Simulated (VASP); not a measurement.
# BaTiO3 (P1) in VASP: single point with PBE

Aim: the single point of BaTiO3 with PBE.

Everything below comes from runs of VASP 6.6.1. Logs are shortened: lines on timing, memory, paths and dates and some standing lists are left out, and cuts for length are marked.

### 1 The cell of the first run

The typed cell holds 5 atoms: a = 4.200 Å, b = 4.027 Å, c = 4.328 Å, α = 93.75°, β = 100.02°, γ = 84.28°.

### 2 Single point, PBE (atoms moved at random and the cell strained at random)

Contents of INCAR:

```
SYSTEM = BaTiO3
  ALGO = Normal
  EDIFF = 1E-6
  ENCUT = 520
  GGA = PE
  ISIF = 2
  ISMEAR = 0
  LASPH = .True.
  LCHARG = .False.
  LREAL = .False.
  LWAVE = .False.
  NBANDS = 28
  NELM = 80
  PREC = Accurate
  SIGMA = 0.05
```

Contents of KPOINTS:

```
k-points
0
Gamma
  8 8 6
  0 0 0
```

Contents of POSCAR:

```
BaTiO3
1.0
    4.1795291432      0.2002607563     -0.3596873491
    0.2002607563      4.0196274408     -0.1243064091
   -0.3792227838     -0.1310577718      4.3095494629
Ba Ti O
1 1 3
Direct
    0.0193762235     -0.0215394758      1.0170782637
    0.4412363028      0.5534853298      0.4697281141
    0.5890346404      0.4805441764      0.0124947645
    0.4374236911      0.0163586706      0.5148056042
    0.0129291423      0.4711512990      0.5138932534
```

Potentials or basis: VASP PAW PBE potentials, release 64 (Ba_sv, Ti_sv, O).

Started as:

```bash
$ cat potpaw_PBE.64/Ba_sv/POTCAR potpaw_PBE.64/Ti_sv/POTCAR potpaw_PBE.64/O/POTCAR > POTCAR
$ mpirun -np 1 vasp_std > vasp.out
```

OUTCAR:

```text
SYSTEM = BaTiO3
   EDIFF = 1E-6
   ENCUT = 520
   GGA = PE
   ISIF = 2
   ISMEAR = 0
   LASPH = .True.
   LREAL = .False.
   NELM = 80
   PREC = Accurate

 ion  position               nearest neighbor table
   1  0.019  0.978  0.017-   4 2.54   3 2.57   3 2.83   5 2.83   5 2.89   2 2.92   3 2.97   4 2.97
                             5 3.04   4 3.04   5 3.07   3 3.29   2 3.37   2 3.46   2 3.57   2 3.80
   2  0.441  0.553  0.470-   4 1.86   5 1.90   3 2.17   4 2.19   3 2.35   5 2.37   1 2.92   1 3.37
                             1 3.46   1 3.57   1 3.80
   3  0.589  0.481  0.012-   2 2.17   2 2.35   1 2.57   1 2.83   1 2.97   1 3.29
   4  0.437  0.016  0.515-   2 1.86   2 2.19   1 2.54   1 2.97   1 3.04
   5  0.013  0.471  0.514-   2 1.90   2 2.37   1 2.83   1 2.89   1 3.04   1 3.07

  LATTYP: Found a triclinic cell.
 ALAT       =     6.1011692255
 B/A-ratio  =     0.6883525080
 C/A-ratio  =     1.4570898449
 COS(alpha) =     0.0056796339
 COS(beta)  =     0.5807530674
 COS(gamma) =     0.7541782624

  Lattice vectors:

 A1 = (  -4.3797898995,  -4.2198881971,   0.4839937582)
 A2 = (  -4.1795291432,  -0.2002607563,   0.3596873491)
 A3 = (  -0.0212987288,  -7.9081971098,  -4.0609366447)

Analysis of symmetry for initial positions (statically):
=====================================================================
 Subroutine PRICEL returns:
 Original cell was already a primitive cell.

 Routine SETGRP: Setting up the symmetry group for a
 triclinic supercell.

 Subroutine GETGRP returns: Found  1 space group operations
 (whereof  1 operations were pure point group operations)
 out of a pool of  2 trial point group operations.

The static configuration has the point symmetry C_1 .

Analysis of symmetry for dynamics (positions and initial velocities):
=====================================================================
 Subroutine PRICEL returns:
 Original cell was already a primitive cell.

 Routine SETGRP: Setting up the symmetry group for a
 triclinic supercell.

 Subroutine GETGRP returns: Found  1 space group operations
 (whereof  1 operations were pure point group operations)
 out of a pool of  2 trial point group operations.

The dynamic configuration has the point symmetry C_1 .

 Subroutine INISYM returns: Found  1 space group operations
 (whereof  1 operations are pure point group operations),
 and found     1 'primitive' translations

----------------------------------------------------------------------------------------

                                     Primitive cell

  volume of cell :      71.6308

  direct lattice vectors                    reciprocal lattice vectors
     4.179529143  0.200260756 -0.359687349     0.241607010 -0.011390273  0.020914042
     0.200260756  4.019627441 -0.124306409    -0.011390273  0.249550442  0.006586785
    -0.379222784 -0.131057772  4.309549463     0.019836668  0.006247470  0.233978355

  length of vectors
     4.199755138  4.026532158  4.328186991     0.242777847  0.249897073  0.234900820

  position of ions in fractional coordinates (direct lattice)
     0.019376223  0.978460524  0.017078264
     0.441236303  0.553485330  0.469728114
     0.589034640  0.480544176  0.012494764
     0.437423691  0.016358671  0.514805604
     0.012929142  0.471151299  0.513893253

  ion indices of the primitive-cell ions
   primitive index   ion index
                 1           1
                 2           2
                 3           3
                 4           4
                 5           5

----------------------------------------------------------------------------------------

 KPOINTS: k-points

Automatic generation of k-mesh.
 Grid dimensions read from file:
 generate k-points for:    8    8    6

 Generating k-lattice:

  Cartesian coordinates                     Fractional coordinates (reciprocal lattice)
     0.030200876 -0.001423784  0.002614255     0.125000000  0.000000000 -0.000000000
    -0.001423784  0.031193805  0.000823348     0.000000000  0.125000000  0.000000000
     0.003306111  0.001041245  0.038996393     0.000000000 -0.000000000  0.166666667

  Length of vectors
     0.030347231  0.031237134  0.039150137

  Shift w.r.t. Gamma in fractional coordinates (k-lattice)
     0.000000000  0.000000000  0.000000000

 Subroutine IBZKPT returns following result:
 ===========================================

 Found    196 irreducible k-points:

 Following reciprocal coordinates:
            Coordinates               Weight
  0.000000  0.000000  0.000000      1.000000
  0.125000 -0.000000  0.000000      2.000000
  0.250000 -0.000000  0.000000      2.000000
  0.375000  0.000000  0.000000      2.000000
  0.500000 -0.000000  0.000000      1.000000
 -0.000000  0.125000 -0.000000      2.000000
[... 16 lines left out ...]
  0.125000  0.375000  0.000000      2.000000
  0.250000  0.375000 -0.000000      2.000000
 [... further k-points ...]
   k-points           NKPTS =    196   k-points in BZ     NKDIM =    196   number of bands    NBANDS=     28
   number of dos      NEDOS =    301   number of ions     NIONS =      5
   total plane-waves  NPLWV =  30720
   dimension x,y,z NGX =    32 NGY =   30 NGZ =   32
   dimension x,y,z NGXF=    64 NGYF=   60 NGZF=   64
   ions per type =               1   1   3
   NGX,Y,Z   is equivalent  to a cutoff of  12.67, 12.39, 12.29 a.u.
   NGXF,Y,Z  is equivalent  to a cutoff of  25.33, 24.77, 24.58 a.u.
 SYSTEM =  BaTiO3
   PREC   = accura    normal or accurate (medium, high low for compatibility)
   ISTART =      0    job   : 0-new  1-cont  2-samecut
   ICHARG =      2    charge: 1-file 2-atom 10-const
   ISPIN  =      1    spin polarized calculation?
   LNONCOLLINEAR =      F non collinear calculations
   LSORBIT =      F    spin-orbit coupling
   LASPH  =      T    aspherical Exc in radial PAW
   ENCUT  =  520.0 eV  38.22 Ry    6.18 a.u.   7.81  7.49  8.05*2*pi/ulx,y,z
   NELM   =     80;   NELMIN=  2; NELMDL= -5     # of ELM steps
   EDIFF  = 0.1E-05   stopping-criterion for ELM
   LREAL  =      F    real-space projection
   EDIFFG = 0.1E-04   stopping-criterion for IOM
   NSW    =      0    number of steps for IOM
   IBRION =     -1    ionic relax: 0-MD 1-quasi-New 2-CG
   NFREE  =      0    steps in history (QN), initial steepest desc. (CG)
   ISIF   =      2    stress and relaxation
   ISYM   =      2    0-nonsym 1-usesym 2-fastsym
   POTIM  = 0.5000    time-step for ionic-motion
   TEBEG  =    0.0;   TEEND  =   0.0 temperature during run
   PSTRESS=    0.0 pullay stress
   NELECT =      40.0000    total number of electrons
   NUPDOWN=      -1.0000    fix difference up-down
   EMIN   =  10.00;   EMAX   =-10.00  energy-range for DOS
   EFERMI =   0.00;   METHOD = LEGACY
   ISMEAR =     0;   SIGMA  =   0.05  broadening in eV -4-tet -1-fermi 0-gaus
   EFERMI_NEDOS =   21; number of points for ismear=-14 and -15
   IALGO  =     38    algorithm
   IMIX   =      4    mixing-type and parameters
     AMIX     =   0.40;   BMIX     =  1.00
     AMIX_MAG =   1.60;   BMIX_MAG =  1.00
  volume/ion in A,a.u.               =      14.33        96.68
  Fermi-wavevector in a.u.,A,eV,Ry     =   1.348119  2.547576 24.727577  1.817426
  Thomas-Fermi vector in A             =   2.475814
   LORBIT       =      0    0 simple, 1 ext, 2 COOP (PROOUT), +10 PAW based schemes
   GGA     = PE    functional components
   LHFCALC =     F    Hartree Fock is set to
   AEXX    =    0.0000 exact exchange contribution
   IVDW    =     0    specifies the selected vdW correction
   LEPSILON=     F    determine dielectric tensor
   LRPA    =     F    only Hartree local field effects (RPA)
 non-spin polarized calculation
 Gauss-broadening in eV      SIGMA  =   0.05
  energy-cutoff  :      520.00
  volume of cell :       71.63
 maximum number of plane-waves:      1944
   NGX = 15   NGY = 15   NGZ = 17

 number of electron      39.9999992 magnetization

 Free energy of the ion-electron system (eV)
  ---------------------------------------------------
  ext. energy  EPLUGINS =         0.00000000
  ---------------------------------------------------
  free energy    TOTEN  =       -37.63924835 eV

  energy without entropy =      -37.63924835  energy(sigma->0) =      -37.63924835

 E-fermi :   3.6799     XC(G=0): -10.6447

 val. band max:        3.4165730963   @ k =   0.5000   0.5000   0.5000
 cond. band min:       4.8384222822   @ k =   0.0000   0.0000   0.0000
 fundamental gap:      1.4218491859
 Fermi energy:         3.6799176407

 k-point     1 :       0.0000    0.0000    0.0000
  band No.  band energies     occupation
      1     -53.7572      2.00000
      2     -30.0858      2.00000
      3     -30.0056      2.00000
      4     -29.8549      2.00000
      5     -22.1568      2.00000
      6     -13.8775      2.00000
[... 20 lines left out ...]
     27       8.6247      0.00000
     28       8.9213      0.00000

 k-point     2 :       0.1250   -0.0000    0.0000
  band No.  band energies     occupation
      1     -53.7571      2.00000
      2     -30.0869      2.00000
      3     -30.0055      2.00000
      4     -29.8570      2.00000
      5     -22.1473      2.00000
      6     -13.8843      2.00000
[... 20 lines left out ...]
     27       8.8419      0.00000
     28       9.1919      0.00000

 k-point     3 :       0.2500   -0.0000    0.0000
  band No.  band energies     occupation
      1     -53.7570      2.00000
      2     -30.0897      2.00000
      3     -30.0054      2.00000
      4     -29.8622      2.00000
      5     -22.1244      2.00000
      6     -13.9099      2.00000
[... 20 lines left out ...]
     27       9.2810      0.00000
     28      10.0049      0.00000

 k-point     4 :       0.3750    0.0000    0.0000
  band No.  band energies     occupation
      1     -53.7568      2.00000
      2     -30.0927      2.00000
      3     -30.0053      2.00000
      4     -29.8672      2.00000
      5     -22.1012      2.00000
      6     -13.9474      2.00000
[... 578 lines left out ...]
     27       9.7563      0.00000
     28      11.0593      0.00000

 k-point    23 :       0.1250    0.3750    0.0000
  band No.  band energies     occupation
      1     -53.7563      2.00000
      2     -30.1008      2.00000
      3     -30.0256      2.00000
      4     -29.8600      2.00000
      5     -22.0751      2.00000
      6     -13.6099      2.00000
[... 20 lines left out ...]
     27       9.8557      0.00000
     28      11.1113      0.00000

 k-point    24 :       0.2500    0.3750   -0.0000
  band No.  band energies     occupation
      1     -53.7562      2.00000
      2     -30.1023      2.00000
      3     -30.0263      2.00000
      4     -29.8652      2.00000
      5     -22.0609      2.00000
      6     -13.5683      2.00000
[... 20 lines left out ...]
     27      10.2447      0.00000
     28      11.0154      0.00000

 [... further k-points ...]

------------------------ aborting loop because EDIFF is reached ----------------------------------------

  FORCE on cell =-STRESS in cart. coord.  units (eV):
  Direction    XX          YY          ZZ          XY          YZ          ZX
  --------------------------------------------------------------------------------------
  -------------------------------------------------------------------------------------
  Total       -2.0319072     -0.2849836     -2.8312249     -4.8657447      1.2791733      8.7152648
  in kB      -45.4480164     -6.3742772    -63.3264924   -108.8329475     28.6114894    194.9358231
  external PRESSURE =     -38.3829287 kB  Pullay stress =       0.0000000 kB

 VOLUME and BASIS-vectors are now :
 -----------------------------------------------------------------------------
  energy-cutoff  :      520.00
  volume of cell :       71.63
      direct lattice vectors                 reciprocal lattice vectors
     4.179529143  0.200260756 -0.359687349     0.241607010 -0.011390273  0.020914042
     0.200260756  4.019627441 -0.124306409    -0.011390273  0.249550442  0.006586785
    -0.379222784 -0.131057772  4.309549463     0.019836668  0.006247470  0.233978355

 POSITION                                       TOTAL-FORCE (eV/Angst)
 -----------------------------------------------------------------------------------
      0.27045      3.93469     -0.05500        -1.579274      0.679497     -1.778385
      1.77687      2.25161      1.79681         1.476929     -1.296140      1.789813
      2.55338      2.04793     -0.21776        -2.003587      0.971748      0.394013
      1.63628      0.08589      2.05921         1.287835     -2.032773      0.026486
     -0.04649      1.82909      2.15143         0.818096      1.677668     -0.431927
 -----------------------------------------------------------------------------------
    total drift:                                0.000638     -0.000244     -0.000783

  FREE ENERGIE OF THE ION-ELECTRON SYSTEM (eV)
  ---------------------------------------------------
  free  energy   TOTEN  =       -37.6392483537 eV

  energy  without entropy=      -37.6392483537  energy(sigma->0) =      -37.63924835
```

Wall time 4.9 min (1 thread of Intel Xeon Platinum 8559C (Emerald Rapids), shared host); peak memory 0.47 GiB.

Results:

- Free energy: -37.6392 eV
- Pressure: -3.8 GPa
- Largest force: 2.658 eV/Å
- Band gap on the k mesh: 1.42 eV (least direct gap 1.85 eV)

Forces in eV/Å, atoms in the order of the input:
```
Ba  -1.579  0.679 -1.778
Ti   1.477 -1.296  1.790
O   -2.004  0.972  0.394
O    1.288 -2.033  0.026
O    0.818  1.678 -0.432
```

Stress tensor (GPa, compression positive):
```
 -4.54 -10.88  19.49
-10.88  -0.64   2.86
 19.49   2.86  -6.33
```

Caveat: the cell differs from its parent crystal (atoms moved at random and the cell strained at random); the stress differs along the axes, from -6 to -1 GPa; spin-orbit coupling is left out, which moves the levels of the heavy elements; forces of over 1 eV/Å act on the atoms, so gaps and moduli don't describe the material at rest.
